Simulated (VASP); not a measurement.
Wanted: the native input for a VASP 6.6.1 run.

```yaml
Task: electric field gradients
Functional: PBE
Potentials_or_basis: VASP PAW PBE potentials, release 64 (W_sv)
Cutoff: 520 eV
k_mesh: 14 × 14 × 14
Occupations: fermi-dirac, width 0.08 eV
Spin: no spin polarisation
Dipole_correction: no
Further_INCAR_settings: ALGO = Normal; EDIFF = 1e-08; NBANDS = 13
```

The structure of W lies in POSCAR:

```
W
1.0
   -1.5707514358      1.5707514358      1.5707514358
    1.5707514358     -1.5707514358      1.5707514358
    1.5707514358      1.5707514358     -1.5707514358
W
1
Direct
    0.0000000000      0.0000000000      0.0000000000
```

This cell differs from its parent crystal: volume scaled by 0.96.

The input as run:

INCAR

```
SYSTEM = W
ALGO = Normal ; EDIFF = 1E-8
ENCUT = 520 ; GGA = PE
ISIF = 2 ; ISMEAR = -1
LASPH = .True. ; LCHARG = .False.
LEFG = .True. ; LREAL = .False.
LWAVE = .False. ; NBANDS = 13
NELM = 60 ; PREC = Accurate
SIGMA = 0.08
```

KPOINTS

```
k-points
0
Gamma
  14 14 14
  0 0 0
```

Potentials or basis: VASP PAW PBE potentials, release 64 (W_sv).

Command:

```bash
$ cat potpaw_PBE.64/W_sv/POTCAR > POTCAR
$ mpirun -np 1 vasp_std > vasp.out
```

It gave:

```json
{"Pressure": "14.1 GPa", "Band gap on the k mesh": "zero (band 7 reaches 17.10 eV, above the bottom of band 8 at 10.50 eV)"}
```

Caveat: without QUAD_EFG the Cq values of the log hold for a quadrupole moment of 1 mb, not for the nuclei; spin-orbit coupling is left out, which moves the levels of the heavy elements.

It took 11 s on 1 thread of Intel(R) Xeon(R) Platinum 8488C (Sapphire Rapids), on a shared host, peak memory 0.14 GiB.
